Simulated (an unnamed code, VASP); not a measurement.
## One calculation of NbRu3, two programs

The input INCAR:

```
SYSTEM = NbRu3
PREC = Accurate
ENCUT = 520
EDIFF = 1E-8
ISMEAR = -1
SIGMA = 0.05
LREAL = .False.
LASPH = .True.
NELM = 80
ALGO = Normal
ISIF = 2
LWAVE = .False.
LCHARG = .False.
LEFG = .True.
NBANDS = 36
```

KPOINTS

```
Automatic mesh
0
Gamma
  9 9 9
  0 0 0
```

Contents of POSCAR:

```
NbRu3
1.0
    3.9576000000      0.0000000000      0.0000000000
    0.0000000000      3.9576000000      0.0000000000
    0.0000000000      0.0000000000      3.8800000000
Nb Ru
1 3
Direct
    0.0000000000      0.0000000000      0.0000000000
    0.0000000000      0.5000000000      0.5000000000
    0.5000000000      0.0000000000      0.5000000000
    0.5000000000      0.5000000000      0.0000000000
```

Input for the unnamed code:

```yaml
crystal:
  lattice:
    - [3.9576, 0.0, 0.0]
    - [0.0, 3.9576, 0.0]
    - [0.0, 0.0, 3.88]
  atoms:
    - { symbol: Nb, position: [0.0, 0.0, 0.0] }
    - { symbol: Ru, position: [0.0, 0.5, 0.5] }
    - { symbol: Ru, position: [0.5, 0.0, 0.5] }
    - { symbol: Ru, position: [0.5, 0.5, 0.0] }
kpoints:
  mp_grid: { grid: [9, 9, 9] }
scf:
  occupations: { method: fermi_dirac, width: 0.05 }
hamiltonian:
  xc: lda
  pseudopotentials: { kind: all_electron, datasets: crystal }
output:
  forces: true
  stress: true
  eigenvalues: true
  efg: { contact_densities: true }
```

Change from the starting cell: equal xx and yy strain of +2 %, crystal datasets.

Alike in both runs: task electric field gradients; functional LDA; k mesh 9 × 9 × 9; occupations fermi-dirac, width 0.05 eV; no spin polarisation.

```csv
,VASP,unnamed code
version,VASP 6.6.1,unnamed code
potentials or method,"VASP PAW LDA potentials, release 64 (Nb_sv, Ru_pv), cutoff 520 eV","all-electron PAW with datasets made for the crystal, scalar-relativistic"
```

|  | VASP | unnamed code | unnamed code less VASP |
| --- | --- | --- | --- |
| pressure (GPa) | -20.3 | -20.6 | -0.35 |
| traceless stress, the component that is largest in VASP (GPa) | 1.83 | 1.83 | -0.001 |
| size of Vzz on the site where it differs most (V/Å²) | 1.0 | 10.3 | +9.26 |

LDA's correlation is that of Perdew and Zunger in VASP and of Perdew and Wang (1992) in the unnamed code. The unnamed code ran all-electron here, and VASP with PAW potentials.

Time and hardware:

|  | unnamed code | VASP |
| --- | --- | --- |
| wall time | 45 s | not given |
| run on | 1 thread | 1 core |
| processor | Arm Neoverse V1 | Intel Xeon 6975P-C (Granite Rapids) |
| launch command | `dft run input.yaml --threads 1 --pin off --max-ram 4096MiB --backend cpu --events-out ev --progress --plain --runs-dir out` | `mpirun -np 1 vasp_std > vasp.out` |

Each time is that of a single run on a host shared with other jobs, which can slow it. A time includes anything else that the run computed. The unnamed code was a development build. These times show the scale of the cost.
